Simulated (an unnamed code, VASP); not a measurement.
One calculation of HfB, two programs

File INCAR:

```
SYSTEM = HfB
ALGO = Normal
EDIFF = 1E-6
EDIFFG = -0.04
ENCUT = 600
GGA = PE
IBRION = 2
ISIF = 3
ISMEAR = 0
LASPH = .True.
LCHARG = .False.
LREAL = .False.
LWAVE = .False.
NELM = 60
NSW = 90
PREC = Accurate
SIGMA = 0.1
```

KPOINTS

```
k-points
0
Gamma
  6 6 6
  0 0 0
```

The input POSCAR:

```
HfB
1.0
    2.9726464400      0.0000000000      0.0000000000
   -1.4863232200      2.5743873400      0.0000000000
    0.0000000000      0.0000000000      2.8940049500
Hf B
1 1
Direct
    0.0000000000      0.0000000000      0.0000000000
    0.6666666700      0.3333333300      0.5000000000
```

Input for the unnamed code:

```yaml
crystal:
  lattice:
    - [2.97264644, 0.0, 0.0]
    - [-1.48632322, 2.57438734, 0.0]
    - [0.0, 0.0, 2.89400495]
  atoms:
    - { symbol: Hf, position: [0.0, 0.0, 0.0] }
    - { symbol: B, position: [0.66666667, 0.33333333, 0.5] }
basis:
  ecutwfc: 420
kpoints:
  mp_grid: { grid: [6, 6, 6] }
hamiltonian:
  xc: pbe
scf:
  occupations: { method: gaussian, width: 0.1 }
  lower_state_search: "off"
output:
  forces: true
  stress: true
  eigenvalues: true
relax:
  adjacent_minimum: "off"
  f_tol: 0.04
  max_steps: 70
  cell: { stress_tol: 0.4 }
```

Change from the starting cell: species swapped into the WC type (P-6m2, No. 187).

Alike in both runs: task relaxation of cell and atoms; functional PBE; k mesh 6 × 6 × 6; occupations gaussian, width 0.1 eV; no spin polarisation.

|  | VASP | unnamed code |
| --- | --- | --- |
| version | VASP 6.6.1 | unnamed code |
| potentials or method | VASP PAW PBE potentials, release 64 (Hf_pv, B), cutoff 600 eV | scalar-relativistic, plane waves, PAW |
| valence electrons in the cell | 13 | 29 |

The unnamed code gave:

* gap on the k mesh at the Fermi level, each at its own relaxed structure (eV): none
* relaxed volume (Å³/atom): 15.10
* relaxed cell length with the largest relative difference (Å): 2.893

Task: What did VASP give for the same quantities?

Result: gap on the k mesh at the Fermi level, each at its own relaxed structure (eV): none; relaxed volume (Å³/atom): 15.09; relaxed cell length with the largest relative difference (Å): 2.880.

A gap of «none» marks a metal or a gap that the smearing closes. VASP's potentials hold 13 valence electrons a cell and the unnamed code's 29, so a difference there can come from the potentials and not from the codes.

The k mesh is coarse, so the values compare programs but aren't converged. Neither program's run includes spin-orbit coupling. Noted on VASP's run: the volume moved by over 15 %.

Cost of the runs:

|  | unnamed code | VASP |
| --- | --- | --- |
| wall time | 13 s | not given |
| run on | 1 thread | 1 core |
| processor | Intel Xeon Platinum 8488C (Sapphire Rapids) | Intel Xeon 6975P-C (Granite Rapids) |
| launch command | `dft run input.yaml --threads 1 --pin off --max-ram 2560MiB --backend cpu --events-out ev --progress --plain --runs-dir out` | `mpirun -np 1 vasp_std > vasp.out` |

Each time is that of a single run on a shared host, so it is rough. The unnamed code's time covers its whole relaxation, of 10 steps. The unnamed code was a development build.
